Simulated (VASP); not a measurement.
Wanted: the native input for a VASP 6.6.1 run.

| Quantity | Value |
| --- | --- |
| Task | single point |
| Functional | LDA |
| Potentials or basis | VASP PAW LDA potentials, release 64 (Ga_d, N) |
| Cutoff | 520 eV |
| k mesh | 10 × 10 × 3 |
| Occupations | gaussian, width 0.05 eV |
| Spin | no spin polarisation |
| Dipole correction | no |
| Further INCAR settings | ALGO = Normal; EDIFF = 1e-06; NBANDS = 46 |

The structure of GaN lies in POSCAR:

```
GaN
1.0
   -3.1799996605      0.0000000000      0.0000000000
   -1.5899998302     -2.7539604900      0.0000000000
   -2.7823407029     -1.6063851538     10.3320000000
Ga N
4 4
Direct
   -0.1952822917     -0.1952822917      0.9062500000
    0.0963677083      0.0963677083      0.4062500000
    0.5755260417      0.5755260417      0.1562500000
    0.2838760417      0.2838760417      0.6562500000
    0.2786489583      0.2786489583      0.0937500000
   -0.0130010417     -0.0130010417      0.5937500000
    0.4661572917      0.4661572917      0.3437500000
    0.1745072917      0.1745072917      0.8437500000
```

The input as run:

INCAR

```
SYSTEM = GaN
ALGO = Normal
EDIFF = 1E-6
ENCUT = 520
ISIF = 2
ISMEAR = 0
LASPH = .TRUE.
LCHARG = .FALSE.
LREAL = .FALSE.
LWAVE = .FALSE.
NBANDS = 46
NELM = 60
PREC = Accurate
SIGMA = 0.05
```

KPOINTS

```
k-points
0
G
  10 10 3
  0 0 0
```

Potentials or basis: VASP PAW LDA potentials, release 64 (Ga_d, N).

Run with:

```bash
$ cat potpaw_LDA.64/Ga_d/POTCAR potpaw_LDA.64/N/POTCAR > POTCAR
$ mpirun -np 1 vasp_std > vasp.out
```

Results of the run:

```
Pressure               : -4.8 GPa
Largest force          : 0.638 eV/Å
Band gap on the k mesh : 1.34 eV, direct
```

Run time: 6.3 min on 1 thread of Intel(R) Xeon(R) Platinum 8259CL CPU @ 2.50GHz (Skylake/Cascade Lake) (shared host), peak memory 0.35 GiB.
